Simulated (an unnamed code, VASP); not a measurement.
Two plane-wave programs on BaS

```
Ba S
1.0
    -5.34258   -0.05631   -0.02666
    -0.03162    0.00292   -6.41408
    -0.09753   -9.38554    0.00426
Ba S
4 4
Direct
  0.00859 0.53485 0.65714
  0.50897 0.56324 0.16369
  0.45983 0.07817 0.82425
  0.00061 0.08088 0.32279
  0.00861 0.05253 0.68522
  0.50506 0.07189 0.16523
  0.51455 0.57122 0.83517
  0.99379 0.55468 0.34652
```

Change from the starting cell: cell x2, atoms moved at random (sigma 0.1 Å) and cell strained at random (1.5 %), then relaxed without symmetry.

Alike in both runs: task relaxation of cell and atoms; functional PBE; k mesh 4 × 2 × 2; occupations gaussian, width 0.1 eV; no spin polarisation.

|  | VASP | unnamed code |
| --- | --- | --- |
| version | VASP 6.6.1 | unnamed code |
| potentials or method | VASP PAW PBE potentials, release 64 (Ba_sv, S) | scalar-relativistic, plane waves, PAW |
| plane-wave cutoff (eV) | 600 | 420 |
| valence electrons in the cell | 64 | 64 |

|  | VASP | unnamed code | unnamed code less VASP |
| --- | --- | --- | --- |
| gap on the k mesh at the Fermi level, each at its own relaxed structure (eV) | 2.54 | 2.61 | +0.071 |
| relaxed volume (Å³/atom) | 40.75 | 40.29 | -0.464 |
| relaxed length of the cell vector where the two differ most in proportion (Å) | 9.350 | 9.283 | -0.0674 |

The k mesh is coarse, so the values compare programs but aren't converged. Neither program's run includes spin-orbit coupling.

Cost of the runs:

- unnamed code: 53 s of wall time on 1 thread of an Arm Neoverse V1, started by `dft run input.yaml --threads 1 --pin off --max-ram 2048MiB --backend cpu --events-out ev --progress --plain --runs-dir out`.

Each time is that of a single run on a host shared with other jobs, which can slow it. The unnamed code's time covers its whole relaxation, of 4 steps. The unnamed code was a development build.
